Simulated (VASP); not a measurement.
# BN in VASP: single point with PBE+D3(BJ)

Aim: the single point of BN with PBE+D3(BJ).

All numbers are computed with VASP 6.6.1; they aren't measurements. Logs are shortened: lines on timing, memory, paths and dates and some standing lists are left out, and cuts for length are marked.

## (1) The cell of the first run

The cell holds a sheet with vacuum, 4 atoms: a = 2.383 Å, b = 2.383 Å, c = 18.000 Å, α = 90.00°, β = 90.00°, γ = 120.00°.

## (2) Single point, PBE+D3(BJ)

INCAR reads:

```
PREC = Accurate
ENCUT = 520
EDIFF = 1E-7
ISMEAR = 0
SIGMA = 0.1
LREAL = False
LASPH = True
NELM = 100
ALGO = Normal
ISIF = 2
LWAVE = False
LCHARG = False
LDIPOL = True
IDIPOL = 3
DIPOL = 0.5 0.5 0.500
GGA = PE
IVDW = 12
NBANDS = 16
```

KPOINTS reads:

```
regular mesh
0
Gamma
  12 12 1
```

POSCAR reads:

```
BN
1.0
    2.3832361900      0.0000000000      0.0000000000
   -1.1916177000      2.0639430700      0.0000000000
    0.0000000000      0.0000000000     18.0000000000
B N
2 2
Direct
    0.0000000000      0.0000000000      0.4187500000
    0.6666666700      0.3333333300      0.6017297700
    0.6666666700      0.3333333300      0.3982702300
    0.0000000000      0.0000000000      0.5812500000
```

Potentials or basis: VASP PAW PBE potentials, release 64 (B, N).

Launch:

```sh
> cat potpaw_PBE.64/B/POTCAR potpaw_PBE.64/N/POTCAR > POTCAR
> mpirun -np 1 vasp_std > vasp.out
```

OUTCAR:

```text
PREC = Accurate
   ENCUT = 520
   EDIFF = 1E-7
   ISMEAR = 0
   LREAL = False
   LASPH = True
   NELM = 100
   ISIF = 2
   GGA = PE
   IVDW = 12
 IVDW          = 12

 ion  position               nearest neighbor table
   1  0.000  0.000  0.419-   3 1.42   3 1.42   3 1.42
   2  0.667  0.333  0.602-   4 1.42   4 1.42   4 1.42
   3  0.667  0.333  0.398-   1 1.42   1 1.42   1 1.42
   4  0.000  0.000  0.581-   2 1.42   2 1.42   2 1.42

  LATTYP: Found a hexagonal cell.
 ALAT       =     2.3832361900
 C/A-ratio  =     7.5527553985

  Lattice vectors:

 A1 = (   2.3832361900,   0.0000000000,   0.0000000000)
 A2 = (  -1.1916177000,   2.0639430700,   0.0000000000)
 A3 = (   0.0000000000,   0.0000000000,  18.0000000000)

Analysis of symmetry for initial positions (statically):
=====================================================================
 Subroutine PRICEL returns:
 Original cell was already a primitive cell.

 Routine SETGRP: Setting up the symmetry group for a
 hexagonal supercell.

 Subroutine GETGRP returns: Found  6 space group operations
 (whereof  6 operations were pure point group operations)
 out of a pool of 24 trial point group operations.

The static configuration has the point symmetry C_3v.

Analysis of symmetry for dynamics (positions and initial velocities):
=====================================================================
 Subroutine PRICEL returns:
 Original cell was already a primitive cell.

 Routine SETGRP: Setting up the symmetry group for a
 hexagonal supercell.

 Subroutine GETGRP returns: Found  6 space group operations
 (whereof  6 operations were pure point group operations)
 out of a pool of 24 trial point group operations.

The dynamic configuration has the point symmetry C_3v.

 Subroutine INISYM returns: Found  6 space group operations
 (whereof  6 operations are pure point group operations),
 and found     1 'primitive' translations

----------------------------------------------------------------------------------------

                                     Primitive cell

  volume of cell :      88.5395

  direct lattice vectors                    reciprocal lattice vectors
     2.383236190  0.000000000  0.000000000     0.419597522  0.242254664  0.000000000
    -1.191617700  2.063943070  0.000000000     0.000000000  0.484509488  0.000000000
     0.000000000  0.000000000 18.000000000     0.000000000  0.000000000  0.055555556

  length of vectors
     2.383236190  2.383235981 18.000000000     0.484509445  0.484509488  0.055555556

  position of ions in fractional coordinates (direct lattice)
     0.000000000  0.000000000  0.418750000
     0.666666670  0.333333330  0.601729770
     0.666666670  0.333333330  0.398270230
     0.000000000  0.000000000  0.581250000

  ion indices of the primitive-cell ions
   primitive index   ion index
                 1           1
                 2           2
                 3           3
                 4           4

----------------------------------------------------------------------------------------

 KPOINTS: regular mesh

Automatic generation of k-mesh.
 Grid dimensions read from file:
 generate k-points for:   12   12    1

 Generating k-lattice:

  Cartesian coordinates                     Fractional coordinates (reciprocal lattice)
     0.034966460  0.020187889  0.000000000     0.083333333  0.000000000  0.000000000
     0.000000000  0.040375791  0.000000000     0.000000000  0.083333333  0.000000000
     0.000000000  0.000000000  0.055555556     0.000000000  0.000000000  1.000000000

  Length of vectors
     0.040375787  0.040375791  0.055555556

  Shift w.r.t. Gamma in fractional coordinates (k-lattice)
     0.000000000  0.000000000  0.000000000

 Subroutine IBZKPT returns following result:
 ===========================================

 Found     19 irreducible k-points:

 Following reciprocal coordinates:
            Coordinates               Weight
  0.000000  0.000000  0.000000      1.000000
  0.083333 -0.000000  0.000000      6.000000
  0.166667 -0.000000  0.000000      6.000000
  0.250000  0.000000  0.000000      6.000000
  0.333333  0.000000  0.000000      6.000000
  0.416667 -0.000000  0.000000      6.000000
[... 11 lines left out ...]
  0.333333  0.250000  0.000000     12.000000
  0.333333  0.333333  0.000000      2.000000
   k-points           NKPTS =     19   k-points in BZ     NKDIM =     19   number of bands    NBANDS=     16
   number of dos      NEDOS =    301   number of ions     NIONS =      4
   total plane-waves  NPLWV =  45360
   dimension x,y,z NGX =    18 NGY =   18 NGZ =  140
   dimension x,y,z NGXF=    36 NGYF=   36 NGZF=  280
   ions per type =               2   2
   NGX,Y,Z   is equivalent  to a cutoff of  12.56, 12.56, 12.93 a.u.
   NGXF,Y,Z  is equivalent  to a cutoff of  25.11, 25.11, 25.86 a.u.
 SYSTEM =  unknown system
   PREC   = accura    normal or accurate (medium, high low for compatibility)
   ISTART =      0    job   : 0-new  1-cont  2-samecut
   ICHARG =      2    charge: 1-file 2-atom 10-const
   ISPIN  =      1    spin polarized calculation?
   LNONCOLLINEAR =      F non collinear calculations
   LSORBIT =      F    spin-orbit coupling
   LASPH  =      T    aspherical Exc in radial PAW
   ENCUT  =  520.0 eV  38.22 Ry    6.18 a.u.   4.43  4.43 33.47*2*pi/ulx,y,z
   NELM   =    100;   NELMIN=  2; NELMDL= -5     # of ELM steps
   EDIFF  = 0.1E-06   stopping-criterion for ELM
   LREAL  =      F    real-space projection
   EDIFFG = 0.1E-05   stopping-criterion for IOM
   NSW    =      0    number of steps for IOM
   IBRION =     -1    ionic relax: 0-MD 1-quasi-New 2-CG
   NFREE  =      0    steps in history (QN), initial steepest desc. (CG)
   ISIF   =      2    stress and relaxation
   ISYM   =      2    0-nonsym 1-usesym 2-fastsym
   POTIM  = 0.5000    time-step for ionic-motion
   TEBEG  =    0.0;   TEEND  =   0.0 temperature during run
   PSTRESS=    0.0 pullay stress
   NELECT =      16.0000    total number of electrons
   NUPDOWN=      -1.0000    fix difference up-down
   EMIN   =  10.00;   EMAX   =-10.00  energy-range for DOS
   EFERMI =   0.00;   METHOD = LEGACY
   ISMEAR =     0;   SIGMA  =   0.10  broadening in eV -4-tet -1-fermi 0-gaus
   EFERMI_NEDOS =   21; number of points for ismear=-14 and -15
   IALGO  =     38    algorithm
   IMIX   =      4    mixing-type and parameters
     AMIX     =   0.40;   BMIX     =  1.00
     AMIX_MAG =   1.60;   BMIX_MAG =  1.00
  volume/ion in A,a.u.               =      22.13       149.37
  Fermi-wavevector in a.u.,A,eV,Ry     =   0.925555  1.749046 11.655467  0.856653
  Thomas-Fermi vector in A             =   2.051422
   LORBIT       =      0    0 simple, 1 ext, 2 COOP (PROOUT), +10 PAW based schemes
   GGA     = PE    functional components
   LHFCALC =     F    Hartree Fock is set to
   AEXX    =    0.0000 exact exchange contribution
   IVDW    =    12    specifies the selected vdW correction
   LEPSILON=     F    determine dielectric tensor
   LRPA    =     F    only Hartree local field effects (RPA)
 non-spin polarized calculation
 Gauss-broadening in eV      SIGMA  =   0.10
  energy-cutoff  :      520.00
  volume of cell :       88.54
 maximum number of plane-waves:      2437
 NGX is ok and might be reduce to    18
   NGX =  9   NGY =  9   NGZ = 67

 number of electron      16.0000004 magnetization

 dipolmoment           0.000000      0.000000     -0.145602 electrons x Angstroem

 Free energy of the ion-electron system (eV)
  ---------------------------------------------------
  ext. energy  EPLUGINS =         0.00000000
  ---------------------------------------------------
  free energy    TOTEN  =       -32.63291808 eV

  energy without entropy =      -32.63223173  energy(sigma->0) =      -32.63257490

 E-fermi :  -1.0449     XC(G=0):  -4.4862

 val. band max:       -1.1480478936   @ k =   0.0000   0.0000   0.0000
 cond. band min:      -0.9867742566   @ k =   0.0000   0.0000   0.0000
 fundamental gap:      0.1612736370
 Fermi energy:        -1.0449061746

 k-point     1 :       0.0000    0.0000    0.0000
  band No.  band energies     occupation
      1     -22.2623      2.00000
      2     -19.4008      2.00000
      3      -9.9791      2.00000
      4      -6.8530      2.00000
      5      -4.0094      2.00000
      6      -4.0094      2.00000
[... 8 lines left out ...]
     15       8.3152      0.00000
     16       8.8408      0.00000

 k-point     2 :       0.0833   -0.0000    0.0000
  band No.  band energies     occupation
      1     -22.1078      2.00000
      2     -19.2464      2.00000
      3      -9.7867      2.00000
      4      -6.6642      2.00000
      5      -4.6652      2.00000
      6      -4.3107      2.00000
[... 8 lines left out ...]
     15       8.5314      0.00000
     16       8.7444      0.00000

 k-point     3 :       0.1667   -0.0000    0.0000
  band No.  band energies     occupation
      1     -21.6511      2.00000
      2     -18.7901      2.00000
      3      -9.2291      2.00000
      4      -6.2879      2.00000
      5      -6.1186      2.00000
      6      -5.0373      2.00000
[... 8 lines left out ...]
     15       8.4623      0.00000
     16       9.1684      0.00000

 k-point     4 :       0.2500    0.0000    0.0000
  band No.  band energies     occupation
      1     -20.9175      2.00000
      2     -18.0572      2.00000
      3      -8.7588      2.00000
      4      -7.8959      2.00000
      5      -5.8704      2.00000
      6      -5.8266      2.00000
[... 8 lines left out ...]
     15       8.4618      0.00000
     16       9.8803      0.00000

 k-point     5 :       0.3333    0.0000    0.0000
  band No.  band energies     occupation
      1     -19.9739      2.00000
      2     -17.1143      2.00000
      3     -10.5641      2.00000
      4      -7.7100      2.00000
      5      -6.9519      2.00000
      6      -6.5804      2.00000
[... 8 lines left out ...]
     15       9.3489      0.00000
     16       9.9336      0.00000

 k-point     6 :       0.4167   -0.0000    0.0000
  band No.  band energies     occupation
      1     -19.0095      2.00000
      2     -16.1509      2.00000
      3     -12.2531      2.00000
      4      -9.3988      2.00000
      5      -7.0442      2.00000
      6      -5.6952      2.00000
[... 8 lines left out ...]
     15      10.3797      0.00000
     16      11.3984      0.00000
[... 172 lines left out ...]
 k-point    16 :       0.4167    0.1667    0.0000
  band No.  band energies     occupation
      1     -18.2266      2.00000
      2     -15.3686      2.00000
      3     -12.6055      2.00000
      4      -9.7526      2.00000
      5      -8.8825      2.00000
      6      -6.0277      2.00000
[... 8 lines left out ...]
     15      10.8824      0.00000
     16      11.3542      0.00000

 k-point    17 :       0.2500    0.2500    0.0000
  band No.  band energies     occupation
      1     -18.7132      2.00000
      2     -15.8543      2.00000
      3     -11.3792      2.00000
      4      -9.4184      2.00000
      5      -8.5248      2.00000
      6      -6.5621      2.00000
[... 8 lines left out ...]
     15      11.1484      0.00000
     16      11.7598      0.00000

 k-point    18 :       0.3333    0.2500    0.0000
  band No.  band energies     occupation
      1     -18.0476      2.00000
      2     -15.1891      2.00000
      3     -12.0570      2.00000
      4     -10.1143      2.00000
      5      -9.2030      2.00000
      6      -7.2592      2.00000
[... 8 lines left out ...]
     15      11.6558      0.00000
     16      12.2218      0.00000

 k-point    19 :       0.3333    0.3333    0.0000
  band No.  band energies     occupation
      1     -17.7890      2.00000
      2     -14.9304      2.00000
      3     -11.8306      2.00000
      4     -10.9232      2.00000
      5      -8.9765      2.00000
      6      -8.0691      2.00000
[... 8 lines left out ...]
     15      12.1492      0.00000
     16      12.4591      0.00000

------------------------ aborting loop because EDIFF is reached ----------------------------------------

 vacuum level on the upper side and lower side of the slab       (xc-potential included)        -2.814         2.465

 Edisp (eV)   -0.46929

 E8    (eV) :    -0.1448

  FORCE on cell =-STRESS in cart. coord.  units (eV):
  Direction    XX          YY          ZZ          XY          YZ          ZX
  --------------------------------------------------------------------------------------
  -------------------------------------------------------------------------------------
  Total      11.56727    11.56727    -3.68403     0.00000     0.00000     0.00000
  in kB     209.31678   209.31678   -66.66477     0.00004     0.00000     0.00000
  external pressure =      117.32 kB  Pullay stress =        0.00 kB

 VOLUME and BASIS-vectors are now :
 -----------------------------------------------------------------------------
  energy-cutoff  :      520.00
  volume of cell :       88.54
      direct lattice vectors                 reciprocal lattice vectors
     2.383236190  0.000000000  0.000000000     0.419597522  0.242254664  0.000000000
    -1.191617700  2.063943070  0.000000000     0.000000000  0.484509488  0.000000000
     0.000000000  0.000000000 18.000000000     0.000000000  0.000000000  0.055555556

 POSITION                                       TOTAL-FORCE (eV/Angst)
 -----------------------------------------------------------------------------------
      0.00000      0.00000      7.53750        -0.000000      0.000000     -5.023390
      1.19162      0.68798     10.83114        -0.000000      0.000000     -4.958262
      1.19162      0.68798      7.16886         0.000000      0.000000      5.018126
      0.00000      0.00000     10.46250        -0.000000      0.000000      4.963525
 -----------------------------------------------------------------------------------
    total drift:                               -0.000007      0.000004     -0.000166

  FREE ENERGIE OF THE ION-ELECTRON SYSTEM (eV)
  ---------------------------------------------------
  free  energy   TOTEN  =       -33.1022086304 eV

  energy  without entropy=      -33.1015222788  energy(sigma->0) =      -33.10186545

 vacuum level on the upper side and lower side of the slab         0.345         5.778
```

Wall time 63 s (1 thread of Intel Xeon 8259CL, shared host); peak memory 0.21 GiB.

Results:

* Free energy: -33.1022 eV
* Largest force: 5.023 eV/Å
* Band gap on the k mesh: 0.16 eV
* Dispersion energy per atom: -0.117 eV

Forces on the atoms (eV/Å):
```
B    0.000  0.000 -5.023
B    0.000  0.000 -4.958
N    0.000  0.000  5.018
N    0.000  0.000  4.964
```
